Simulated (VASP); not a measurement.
# Na (I4/mmm) in VASP: relaxation of cell and atoms with PBEsol

Aim: the relaxation of cell and atoms of Na with PBEsol.

Everything below comes from runs of VASP 6.6.1. Logs are shortened: lines on timing, memory, paths and dates and some standing lists are left out, and cuts for length are marked.

### Step 1. The cell of the first run

The structure is tetragonal, space group I4/mmm (No. 139). The conventional cell has a = 4.272 Å, b = 4.272 Å, c = 3.965 Å, α = 90.00°, β = 90.00°, γ = 90.00°. Na (site symmetry 4/mmm) has 14 Na at 3.61 to 4.27 Å within 4.7 Å.

### Step 2. Relaxation of cell and atoms, PBEsol

Input file INCAR:

```
PREC = Accurate ; ENCUT = 600
EDIFF = 1E-7 ; ISMEAR = 0
SIGMA = 0.1 ; LREAL = F
LASPH = T ; NELM = 60
ALGO = Fast ; ISIF = 3
LWAVE = F ; LCHARG = F
GGA = PS ; IBRION = 2
NSW = 80 ; EDIFFG = -0.01
```

Input file KPOINTS:

```
Automatic mesh
0
Gamma
  14 14 14
```

Input file POSCAR:

```
Na
1.0
   -2.1359946788      2.1359946788      1.9827450006
    2.1359946788     -2.1359946788      1.9827450006
    2.1359946788      2.1359946788     -1.9827450006
Na
1
Direct
    0.0000000000      0.0000000000      0.0000000000
```

Potentials or basis: VASP PAW PBE potentials, release 64 (Na_pv).

On the command line:

```sh
> cat potpaw_PBE.64/Na_pv/POTCAR > POTCAR
> mpirun -np 1 vasp_std > vasp.out
```

OUTCAR:

```text
PREC = Accurate
   ENCUT = 600
   EDIFF = 1E-7
   ISMEAR = 0
   LREAL = F
   LASPH = T
   NELM = 60
   ISIF = 3
   GGA = PS
   IBRION = 2
   NSW = 80
   EDIFFG = -0.01

 ion  position               nearest neighbor table
   1  0.000  0.000  0.000-

  LATTYP: Found a body centered tetragonal cell.
 ALAT       =     4.2719893576
 C/A-ratio  =     0.9282537172

  Lattice vectors:

 A1 = (  -2.1359946788,   2.1359946788,   1.9827450006)
 A2 = (   2.1359946788,  -2.1359946788,   1.9827450006)
 A3 = (   2.1359946788,   2.1359946788,  -1.9827450006)

Analysis of symmetry for initial positions (statically):
=====================================================================
 Subroutine PRICEL returns:
 Original cell was already a primitive cell.

 Routine SETGRP: Setting up the symmetry group for a
 body centered tetragonal supercell.

 Subroutine GETGRP returns: Found 16 space group operations
 (whereof 16 operations were pure point group operations)
 out of a pool of 16 trial point group operations.

The static configuration has the point symmetry D_4h.

Analysis of symmetry for dynamics (positions and initial velocities):
=====================================================================
 Subroutine PRICEL returns:
 Original cell was already a primitive cell.

 Routine SETGRP: Setting up the symmetry group for a
 body centered tetragonal supercell.

 Subroutine GETGRP returns: Found 16 space group operations
 (whereof 16 operations were pure point group operations)
 out of a pool of 16 trial point group operations.

The dynamic configuration has the point symmetry D_4h.

 Subroutine INISYM returns: Found 16 space group operations
 (whereof 16 operations are pure point group operations),
 and found     1 'primitive' translations

----------------------------------------------------------------------------------------

                                     Primitive cell

  volume of cell :      36.1849

  direct lattice vectors                    reciprocal lattice vectors
    -2.135994679  2.135994679  1.982745001     0.000000000  0.234082980  0.252175645
     2.135994679 -2.135994679  1.982745001     0.234082980  0.000000000  0.252175645
     2.135994679  2.135994679 -1.982745001     0.234082980  0.234082980  0.000000000

  length of vectors
     3.613339767  3.613339767  3.613339767     0.344074698  0.344074698  0.331043325

  position of ions in fractional coordinates (direct lattice)
     0.000000000  0.000000000  0.000000000

  ion indices of the primitive-cell ions
   primitive index   ion index
                 1           1

----------------------------------------------------------------------------------------

 KPOINTS: Automatic mesh

Automatic generation of k-mesh.
 Grid dimensions read from file:
 generate k-points for:   14   14   14

 Generating k-lattice:

  Cartesian coordinates                     Fractional coordinates (reciprocal lattice)
     0.000000000  0.016720213  0.018012546     0.071428571 -0.000000000  0.000000000
     0.016720213  0.000000000  0.018012546    -0.000000000  0.071428571  0.000000000
     0.016720213  0.016720213  0.000000000     0.000000000  0.000000000  0.071428571

  Length of vectors
     0.024576764  0.024576764  0.023645952

  Shift w.r.t. Gamma in fractional coordinates (k-lattice)
     0.000000000  0.000000000  0.000000000

 Subroutine IBZKPT returns following result:
 ===========================================

 Found    244 irreducible k-points:

 Following reciprocal coordinates:
            Coordinates               Weight
  0.000000  0.000000  0.000000      1.000000
  0.071429 -0.000000  0.000000      8.000000
  0.142857  0.000000  0.000000      8.000000
  0.214286 -0.000000  0.000000      8.000000
  0.285714  0.000000  0.000000      8.000000
  0.357143 -0.000000  0.000000      8.000000
[... 16 lines left out ...]
  0.214286  0.142857  0.000000     16.000000
  0.285714  0.142857  0.000000     16.000000
 [... further k-points ...]
   k-points           NKPTS =    244   k-points in BZ     NKDIM =    244   number of bands    NBANDS=      7
   number of dos      NEDOS =    301   number of ions     NIONS =      1
   total plane-waves  NPLWV =  27000
   dimension x,y,z NGX =    30 NGY =   30 NGZ =   30
   dimension x,y,z NGXF=    60 NGYF=   60 NGZF=   60
   ions per type =               1
   NGX,Y,Z   is equivalent  to a cutoff of  13.80, 13.80, 13.80 a.u.
   NGXF,Y,Z  is equivalent  to a cutoff of  27.61, 27.61, 27.61 a.u.
 SYSTEM =  unknown system
   PREC   = accura    normal or accurate (medium, high low for compatibility)
   ISTART =      0    job   : 0-new  1-cont  2-samecut
   ICHARG =      2    charge: 1-file 2-atom 10-const
   ISPIN  =      1    spin polarized calculation?
   LNONCOLLINEAR =      F non collinear calculations
   LSORBIT =      F    spin-orbit coupling
   LASPH  =      T    aspherical Exc in radial PAW
   ENCUT  =  600.0 eV  44.10 Ry    6.64 a.u.   7.22  7.22  7.22*2*pi/ulx,y,z
   NELM   =     60;   NELMIN=  2; NELMDL= -5     # of ELM steps
   EDIFF  = 0.1E-06   stopping-criterion for ELM
   LREAL  =      F    real-space projection
   EDIFFG = -.1E-01   stopping-criterion for IOM
   NSW    =     80    number of steps for IOM
   IBRION =      2    ionic relax: 0-MD 1-quasi-New 2-CG
   NFREE  =      1    steps in history (QN), initial steepest desc. (CG)
   ISIF   =      3    stress and relaxation
   ISYM   =      2    0-nonsym 1-usesym 2-fastsym
   POTIM  = 0.5000    time-step for ionic-motion
   TEBEG  =    0.0;   TEEND  =   0.0 temperature during run
   PSTRESS=    0.0 pullay stress
   NELECT =       7.0000    total number of electrons
   NUPDOWN=      -1.0000    fix difference up-down
   EMIN   =  10.00;   EMAX   =-10.00  energy-range for DOS
   EFERMI =   0.00;   METHOD = LEGACY
   ISMEAR =     0;   SIGMA  =   0.10  broadening in eV -4-tet -1-fermi 0-gaus
   EFERMI_NEDOS =   21; number of points for ismear=-14 and -15
   IALGO  =     68    algorithm
   IMIX   =      4    mixing-type and parameters
     AMIX     =   0.40;   BMIX     =  1.00
     AMIX_MAG =   1.60;   BMIX_MAG =  1.00
  volume/ion in A,a.u.               =      36.18       244.19
  Fermi-wavevector in a.u.,A,eV,Ry     =   0.946815  1.789221 12.197060  0.896459
  Thomas-Fermi vector in A             =   2.074849
   LORBIT       =      0    0 simple, 1 ext, 2 COOP (PROOUT), +10 PAW based schemes
   GGA     = PS    functional components
   LHFCALC =     F    Hartree Fock is set to
   AEXX    =    0.0000 exact exchange contribution
   IVDW    =     0    specifies the selected vdW correction
   LEPSILON=     F    determine dielectric tensor
   LRPA    =     F    only Hartree local field effects (RPA)
 conjugate gradient relaxation of ions
 non-spin polarized calculation
 RMM-DIIS sequential band-by-band and
 Gauss-broadening in eV      SIGMA  =   0.10
  energy-cutoff  :      600.00
  volume of cell :       36.18
 maximum number of plane-waves:      1222
 NGX is ok and might be reduce to    30
   NGX = 15   NGY = 15   NGZ = 15

--------------------------------------- Ionic step        1  -------------------------------------------

 number of electron       7.0000007 magnetization

 Free energy of the ion-electron system (eV)
  ---------------------------------------------------
  ext. energy  EPLUGINS =         0.00000000
  ---------------------------------------------------
  free energy    TOTEN  =        -1.40025944 eV

  energy without entropy =       -1.39853029  energy(sigma->0) =       -1.39939487

------------------------ aborting loop because EDIFF is reached ----------------------------------------

  FORCE on cell =-STRESS in cart. coord.  units (eV):
  Direction    XX          YY          ZZ          XY          YZ          ZX
  --------------------------------------------------------------------------------------
  -------------------------------------------------------------------------------------
  Total        0.0120657      0.0120657      0.0477331      0.0000000     -0.0000000      0.0000000
  in kB        0.5342401      0.5342401      2.1135026      0.0000000     -0.0000000      0.0000000
  external PRESSURE =       1.0606609 kB  Pullay stress =       0.0000000 kB

 VOLUME and BASIS-vectors are now :
 -----------------------------------------------------------------------------
  energy-cutoff  :      600.00
  volume of cell :       36.18
      direct lattice vectors                 reciprocal lattice vectors
    -2.135994679  2.135994679  1.982745001     0.000000000  0.234082980  0.252175645
     2.135994679 -2.135994679  1.982745001     0.234082980  0.000000000  0.252175645
     2.135994679  2.135994679 -1.982745001     0.234082980  0.234082980  0.000000000
[... 211 lines left out ...]
 POSITION                                       TOTAL-FORCE (eV/Angst)
 -----------------------------------------------------------------------------------
      0.00000      0.00000      0.00000        -0.000000      0.000000      0.000000
 -----------------------------------------------------------------------------------
    total drift:                               -0.000000     -0.000000      0.000000

  FREE ENERGIE OF THE ION-ELECTRON SYSTEM (eV)
  ---------------------------------------------------
  free  energy   TOTEN  =        -1.4004796729 eV

  energy  without entropy=       -1.3986628612  energy(sigma->0) =       -1.39957127

--------------------------------------- Ionic step        8  -------------------------------------------

 number of electron       7.0000001 magnetization

 Free energy of the ion-electron system (eV)
  ---------------------------------------------------
  ext. energy  EPLUGINS =         0.00000000
  ---------------------------------------------------
  free energy    TOTEN  =        -1.40059802 eV

  energy without entropy =       -1.39853854  energy(sigma->0) =       -1.39956828

 E-fermi :   0.3524     XC(G=0):  -6.5572

 val. band max:        0.3147122408   @ k =  -0.0714   0.4286   0.0714
 cond. band min:       0.3914987404   @ k =   0.5000   0.3571   0.0000
 fundamental gap:      0.0767864996
 Fermi energy:         0.3524462961

 k-point     1 :       0.0000    0.0000    0.0000
  band No.  band energies     occupation
      1     -24.4032      2.00000
      2     -24.4028      2.00000
      3     -24.4028      2.00000
      4      -2.9566      2.00000
      5      11.7501      0.00000
      6      12.5078      0.00000
      7      12.5078      0.00000

 k-point     2 :       0.0714   -0.0000    0.0000
  band No.  band energies     occupation
      1     -24.4050      2.00000
      2     -24.4035      2.00000
      3     -24.4030      2.00000
      4      -2.8637      2.00000
      5      11.2439      0.00000
      6      11.2811      0.00000
      7      11.9974      0.00000
[... 201 lines left out ...]
 k-point    23 :       0.2143    0.1429    0.0000
  band No.  band energies     occupation
      1     -24.4288      2.00000
      2     -24.4114      2.00000
      3     -24.4059      2.00000
      4      -1.1954      2.00000
      5       5.8529      0.00000
      6       7.1247      0.00000
      7       9.3679      0.00000

 k-point    24 :       0.2857    0.1429    0.0000
  band No.  band energies     occupation
      1     -24.4345      2.00000
      2     -24.4149      2.00000
      3     -24.4061      2.00000
      4      -0.3863      2.00000
      5       4.3282      0.00000
      6       6.6343      0.00000
      7       9.0259      0.00000

 [... further k-points ...]
[... 5 lines left out ...]
  --------------------------------------------------------------------------------------
  -------------------------------------------------------------------------------------
  Total       -0.0028364     -0.0028364      0.0013920      0.0000000     -0.0000000      0.0000000
  in kB       -0.1252097     -0.1252097      0.0614478      0.0000000     -0.0000000      0.0000000
  external PRESSURE =      -0.0629905 kB  Pullay stress =       0.0000000 kB

 VOLUME and BASIS-vectors are now :
 -----------------------------------------------------------------------------
  energy-cutoff  :      600.00
  volume of cell :       36.29
      direct lattice vectors                 reciprocal lattice vectors
    -2.119481271  2.119481271  2.019828412     0.000000000  0.235906779  0.247545780
     2.119481271 -2.119481271  2.019828412     0.235906779  0.000000000  0.247545780
     2.119481271  2.119481271 -2.019828412     0.235906779  0.235906779  0.000000000

 POSITION                                       TOTAL-FORCE (eV/Angst)
 -----------------------------------------------------------------------------------
      2.11948      2.11948     -2.01983        -0.000000      0.000000     -0.000000
 -----------------------------------------------------------------------------------
    total drift:                                0.000000      0.000000     -0.000000

  FREE ENERGIE OF THE ION-ELECTRON SYSTEM (eV)
  ---------------------------------------------------
  free  energy   TOTEN  =        -1.4005980233 eV

  energy  without entropy=       -1.3985385412  energy(sigma->0) =       -1.39956828

 reached required accuracy - stopping structural energy minimisation
```

Run time: 2.6 min. Hardware: 1 thread of Intel Xeon 6975P-C (Granite Rapids), shared host; peak memory 0.21 GiB.

What came out:

```
Free energy                            : -1.4006 eV
Relaxed volume                         : 36.29 Å³/atom
Relaxed cell                           : a = 3.614 Å, b = 3.614 Å, c = 3.614 Å, α = 108.20°, β = 108.20°, γ = 112.05°
Space group after relaxing (to 0.05 Å) : I4/mmm (No. 139)
Energy gained by relaxing              : 0.3 meV/atom
Ionic steps                            : 8
Pressure after relaxing                : 0.0 GPa
```

Step by step:
| step | energy change (eV) | largest force (eV/Å) | pressure (GPa) | volume (Å³) |
| --- | --- | --- | --- | --- |
| 1 | 0.0000 | 0.0000 | 0.11 | 36.18 |
| 2 | 0.0000 | 0.0000 | -0.04 | 36.31 |
| 3 | 0.0000 | 0.0000 | -0.01 | 36.32 |
| 4 | 0.0000 | 0.0000 | -0.02 | 36.34 |
| 5 | 0.0000 | 0.0000 | -0.04 | 36.38 |
| 6 | -0.0001 | 0.0000 | -0.02 | 36.37 |
| 7 | -0.0002 | 0.0000 | -0.02 | 36.34 |
| 8 | -0.0003 | 0.0000 | -0.01 | 36.29 |

Final structure:
```
Na
1.0
    -2.11948    2.11948    2.01983
     2.11948   -2.11948    2.01983
     2.11948    2.11948   -2.01983
Na
1
Direct
  0.00000 0.00000 0.00000
```

Caveat: the PAW data sets were made with another functional, which shifts forces and pressure a little.
